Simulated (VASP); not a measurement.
# SnSe2 (Fm-3m) in VASP: single point with PBE

Aim: the single point of SnSe2 with PBE.

All numbers are computed with VASP 6.6.1; they aren't measurements. Logs are shortened: lines on timing, memory, paths and dates and some standing lists are left out, and cuts for length are marked.

## 1. The cell of the first run

The structure is cubic, space group Fm-3m (No. 225). Conventional cell: a = 6.894 Å, b = 6.894 Å, c = 6.894 Å, α = 90.00°, β = 90.00°, γ = 90.00°. Sn (site symmetry m-3m) has 8 Se at 2.99 Å within 3.9 Å. Se (site symmetry -43m) has 4 Sn at 2.99 Å and 6 Se at 3.45 Å within 3.9 Å.

## 2. Single point, PBE

INCAR

```
  PREC = Accurate
  ENCUT = 500
  EDIFF = 1E-6
  ISMEAR = -1
  SIGMA = 0.01
  LREAL = F
  LASPH = T
  NELM = 120
  ALGO = Normal
  ISIF = 2
  LWAVE = F
  LCHARG = F
  GGA = PE
  NBANDS = 20
  GGA_COMPAT = F
```

KPOINTS

```
Automatic mesh
0
Gamma
  4 4 4
```

POSCAR

```
SnSe2
1.0
    0.0000000000      3.4471119774      3.4471119774
    3.4471119774      0.0000000000      3.4471119774
    3.4471119774      3.4471119774      0.0000000000
Sn Se
1 2
Direct
    0.0000000000      0.0000000000      0.0000000000
    0.2500000000      0.2500000000      0.2500000000
    0.7500000000      0.7500000000      0.7500000000
```

Potentials or basis: VASP PAW PBE potentials, release 64 (Sn_d, Se).

Run with:

```sh
$ cat potpaw_PBE.64/Sn_d/POTCAR potpaw_PBE.64/Se/POTCAR > POTCAR
$ mpirun -np 1 vasp_std > vasp.out
```

OUTCAR:

```text
PREC = Accurate
   ENCUT = 500
   EDIFF = 1E-6
   ISMEAR = -1
   LREAL = F
   LASPH = T
   NELM = 120
   ISIF = 2
   GGA = PE

 ion  position               nearest neighbor table
   1  0.000  0.000  0.000-   3 2.99   2 2.99   3 2.99   2 2.99   3 2.99   3 2.99   2 2.99   2 2.99

   2  0.250  0.250  0.250-   1 2.99   1 2.99   1 2.99   1 2.99
   3  0.750  0.750  0.750-   1 2.99   1 2.99   1 2.99   1 2.99

  LATTYP: Found a face centered cubic cell.
 ALAT       =     6.8942239548

  Lattice vectors:

 A1 = (   0.0000000000,   3.4471119774,   3.4471119774)
 A2 = (   3.4471119774,   0.0000000000,   3.4471119774)
 A3 = (   3.4471119774,   3.4471119774,   0.0000000000)

Analysis of symmetry for initial positions (statically):
=====================================================================
 Subroutine PRICEL returns:
 Original cell was already a primitive cell.

 Routine SETGRP: Setting up the symmetry group for a
 face centered cubic supercell.

 Subroutine GETGRP returns: Found 48 space group operations
 (whereof 48 operations were pure point group operations)
 out of a pool of 48 trial point group operations.

The static configuration has the point symmetry O_h .

Analysis of symmetry for dynamics (positions and initial velocities):
=====================================================================
 Subroutine PRICEL returns:
 Original cell was already a primitive cell.

 Routine SETGRP: Setting up the symmetry group for a
 face centered cubic supercell.

 Subroutine GETGRP returns: Found 48 space group operations
 (whereof 48 operations were pure point group operations)
 out of a pool of 48 trial point group operations.

The dynamic configuration has the point symmetry O_h .

 Subroutine INISYM returns: Found 48 space group operations
 (whereof 48 operations are pure point group operations),
 and found     1 'primitive' translations

----------------------------------------------------------------------------------------

                                     Primitive cell

  volume of cell :      81.9212

  direct lattice vectors                    reciprocal lattice vectors
     0.000000000  3.447111977  3.447111977    -0.145048958  0.145048958  0.145048958
     3.447111977  0.000000000  3.447111977     0.145048958 -0.145048958  0.145048958
     3.447111977  3.447111977  0.000000000     0.145048958  0.145048958 -0.145048958

  length of vectors
     4.874952509  4.874952509  4.874952509     0.251232165  0.251232165  0.251232165

  position of ions in fractional coordinates (direct lattice)
     0.000000000  0.000000000  0.000000000
     0.250000000  0.250000000  0.250000000
     0.750000000  0.750000000  0.750000000

  ion indices of the primitive-cell ions
   primitive index   ion index
                 1           1
                 2           2
                 3           3

----------------------------------------------------------------------------------------

 KPOINTS: Automatic mesh

Automatic generation of k-mesh.
 Grid dimensions read from file:
 generate k-points for:    4    4    4

 Generating k-lattice:

  Cartesian coordinates                     Fractional coordinates (reciprocal lattice)
    -0.036262239  0.036262239  0.036262239     0.250000000  0.000000000  0.000000000
     0.036262239 -0.036262239  0.036262239     0.000000000  0.250000000  0.000000000
     0.036262239  0.036262239 -0.036262239     0.000000000  0.000000000  0.250000000

  Length of vectors
     0.062808041  0.062808041  0.062808041

  Shift w.r.t. Gamma in fractional coordinates (k-lattice)
     0.000000000  0.000000000  0.000000000

 Subroutine IBZKPT returns following result:
 ===========================================

 Found      8 irreducible k-points:

 Following reciprocal coordinates:
            Coordinates               Weight
  0.000000  0.000000  0.000000      1.000000
  0.250000  0.000000  0.000000      8.000000
  0.500000  0.000000  0.000000      4.000000
  0.250000  0.250000  0.000000      6.000000
  0.500000  0.250000  0.000000     24.000000
 -0.250000  0.250000  0.000000     12.000000
  0.500000  0.500000  0.000000      3.000000
 -0.250000  0.500000  0.250000      6.000000
   k-points           NKPTS =      8   k-points in BZ     NKDIM =      8   number of bands    NBANDS=     20
   number of dos      NEDOS =    301   number of ions     NIONS =      3
   total plane-waves  NPLWV =  46656
   dimension x,y,z NGX =    36 NGY =   36 NGZ =   36
   dimension x,y,z NGXF=    72 NGYF=   72 NGZF=   72
   ions per type =               1   2
   NGX,Y,Z   is equivalent  to a cutoff of  12.28, 12.28, 12.28 a.u.
   NGXF,Y,Z  is equivalent  to a cutoff of  24.55, 24.55, 24.55 a.u.
 SYSTEM =  unknown system
   PREC   = accura    normal or accurate (medium, high low for compatibility)
   ISTART =      0    job   : 0-new  1-cont  2-samecut
   ICHARG =      2    charge: 1-file 2-atom 10-const
   ISPIN  =      1    spin polarized calculation?
   LNONCOLLINEAR =      F non collinear calculations
   LSORBIT =      F    spin-orbit coupling
   LASPH  =      T    aspherical Exc in radial PAW
   ENCUT  =  500.0 eV  36.75 Ry    6.06 a.u.   8.89  8.89  8.89*2*pi/ulx,y,z
   NELM   =    120;   NELMIN=  2; NELMDL= -5     # of ELM steps
   EDIFF  = 0.1E-05   stopping-criterion for ELM
   LREAL  =      F    real-space projection
[... 7 lines left out ...]
   TEBEG  =    0.0;   TEEND  =   0.0 temperature during run
   PSTRESS=    0.0 pullay stress
   NELECT =      26.0000    total number of electrons
   NUPDOWN=      -1.0000    fix difference up-down
   EMIN   =  10.00;   EMAX   =-10.00  energy-range for DOS
   EFERMI =   0.00;   METHOD = LEGACY
   ISMEAR =    -1;   SIGMA  =   0.01  broadening in eV -4-tet -1-fermi 0-gaus
   EFERMI_NEDOS =   21; number of points for ismear=-14 and -15
   IALGO  =     38    algorithm
   IMIX   =      4    mixing-type and parameters
     AMIX     =   0.40;   BMIX     =  1.00
     AMIX_MAG =   1.60;   BMIX_MAG =  1.00
  volume/ion in A,a.u.               =      27.31       184.28
  Fermi-wavevector in a.u.,A,eV,Ry     =   1.116693  2.110244 16.966517  1.247004
  Thomas-Fermi vector in A             =   2.253309
   LORBIT       =      0    0 simple, 1 ext, 2 COOP (PROOUT), +10 PAW based schemes
   GGA     = PE    functional components
   LHFCALC =     F    Hartree Fock is set to
   AEXX    =    0.0000 exact exchange contribution
   IVDW    =     0    specifies the selected vdW correction
   LEPSILON=     F    determine dielectric tensor
   LRPA    =     F    only Hartree local field effects (RPA)
 non-spin polarized calculation
  energy-cutoff  :      500.00
  volume of cell :       81.92
 maximum number of plane-waves:      2120
   NGX = 17   NGY = 17   NGZ = 17

 number of electron      25.9999991 magnetization

 Free energy of the ion-electron system (eV)
  ---------------------------------------------------
  ext. energy  EPLUGINS =         0.00000000
  ---------------------------------------------------
  free energy    TOTEN  =       -10.52954891 eV

  energy without entropy =      -10.52299254  energy(sigma->0) =      -10.52627072

 E-fermi :   4.1232     XC(G=0):  -9.3068

 val. band max:        4.1178123040   @ k =   0.5000   0.2500   0.0000
 cond. band min:       4.1401268004   @ k =  -0.2500   0.2500   0.0000
 fundamental gap:      0.0223144964
 Fermi energy:         4.1231696783

 k-point     1 :       0.0000    0.0000    0.0000
  band No.  band energies     occupation
      1     -17.1898      2.00000
      2     -17.1898      2.00000
      3     -17.1898      2.00000
      4     -17.1767      2.00000
      5     -17.1767      2.00000
      6      -9.6601      2.00000
[... 12 lines left out ...]
     19      10.1989      0.00000
     20      10.8103      0.00000

 k-point     2 :       0.2500    0.0000    0.0000
  band No.  band energies     occupation
      1     -17.1924      2.00000
      2     -17.1882      2.00000
      3     -17.1882      2.00000
      4     -17.1765      2.00000
      5     -17.1765      2.00000
      6      -9.2970      2.00000
[... 12 lines left out ...]
     19      11.4774      0.00000
     20      12.0985      0.00000

 k-point     3 :       0.5000    0.0000    0.0000
  band No.  band energies     occupation
      1     -17.1952      2.00000
      2     -17.1870      2.00000
      3     -17.1870      2.00000
      4     -17.1760      2.00000
      5     -17.1760      2.00000
      6      -8.4151      2.00000
[... 12 lines left out ...]
     19      11.9302      0.00000
     20      11.9302      0.00000

 k-point     4 :       0.2500    0.2500    0.0000
  band No.  band energies     occupation
      1     -17.1952      2.00000
      2     -17.1866      2.00000
      3     -17.1866      2.00000
      4     -17.1775      2.00000
      5     -17.1757      2.00000
      6      -9.2052      2.00000
[... 12 lines left out ...]
     19      11.9643      0.00000
     20      12.7033      0.00000

 k-point     5 :       0.5000    0.2500    0.0000
  band No.  band energies     occupation
      1     -17.1956      2.00000
      2     -17.1873      2.00000
      3     -17.1850      2.00000
      4     -17.1773      2.00000
      5     -17.1755      2.00000
      6      -8.5775      2.00000
[... 12 lines left out ...]
     19      12.3678      0.00000
     20      13.2797      0.00000

 k-point     6 :      -0.2500    0.2500    0.0000
  band No.  band energies     occupation
      1     -17.1922      2.00000
      2     -17.1897      2.00000
      3     -17.1864      2.00000
      4     -17.1765      2.00000
      5     -17.1763      2.00000
      6      -8.7725      2.00000
[... 12 lines left out ...]
     19      12.7279      0.00000
     20      13.2193      0.00000

 k-point     7 :       0.5000    0.5000    0.0000
  band No.  band energies     occupation
      1     -17.2006      2.00000
      2     -17.1833      2.00000
      3     -17.1833      2.00000
      4     -17.1784      2.00000
      5     -17.1748      2.00000
      6      -8.5885      2.00000
[... 12 lines left out ...]
     19      11.8474      0.00000
     20      12.6610      0.00000

 k-point     8 :      -0.2500    0.5000    0.2500
  band No.  band energies     occupation
      1     -17.1921      2.00000
      2     -17.1921      2.00000
      3     -17.1833      2.00000
      4     -17.1775      2.00000
      5     -17.1757      2.00000
      6      -8.2055      2.00000
[... 12 lines left out ...]
     19      13.0104      0.00000
     20      13.0104      0.00000

------------------------ aborting loop because EDIFF is reached ----------------------------------------

  FORCE on cell =-STRESS in cart. coord.  units (eV):
  Direction    XX          YY          ZZ          XY          YZ          ZX
  --------------------------------------------------------------------------------------
  -------------------------------------------------------------------------------------
  Total       -0.0154899     -0.0154899     -0.0154899      0.0000000     -0.0000000      0.0000000
  in kB       -0.3029450     -0.3029450     -0.3029450      0.0000000     -0.0000000      0.0000000
  external PRESSURE =      -0.3029450 kB  Pullay stress =       0.0000000 kB

 VOLUME and BASIS-vectors are now :
 -----------------------------------------------------------------------------
  energy-cutoff  :      500.00
  volume of cell :       81.92
      direct lattice vectors                 reciprocal lattice vectors
     0.000000000  3.447111977  3.447111977    -0.145048958  0.145048958  0.145048958
     3.447111977  0.000000000  3.447111977     0.145048958 -0.145048958  0.145048958
     3.447111977  3.447111977  0.000000000     0.145048958  0.145048958 -0.145048958

 POSITION                                       TOTAL-FORCE (eV/Angst)
 -----------------------------------------------------------------------------------
      0.00000      0.00000      0.00000         0.000000      0.000000      0.000000
      1.72356      1.72356      1.72356        -0.000000     -0.000000     -0.000000
      5.17067      5.17067      5.17067         0.000000      0.000000      0.000000
 -----------------------------------------------------------------------------------
    total drift:                               -0.000000      0.000000      0.000000

  FREE ENERGIE OF THE ION-ELECTRON SYSTEM (eV)
  ---------------------------------------------------
  free  energy   TOTEN  =       -10.5295489071 eV

  energy  without entropy=      -10.5229925400  energy(sigma->0) =      -10.52627072
```

Wall time 20 s (1 thread of Intel Xeon 8481C, shared host); peak memory 0.2 GiB.

Results:

```yaml
Free_energy: -10.5295 eV
Pressure: 0.0 GPa
Band_gap_on_the_k_mesh: zero (bands 13 and 14 overlap by 1.75 eV)
```

Caveat: the k points lie up to 0.39 Å⁻¹ apart, too coarse for converged energies and pressures of a metal; spin-orbit coupling is left out, which moves the levels of the heavy elements.

The gap in the log of VASP goes by the Fermi energy; the results here count the filled bands.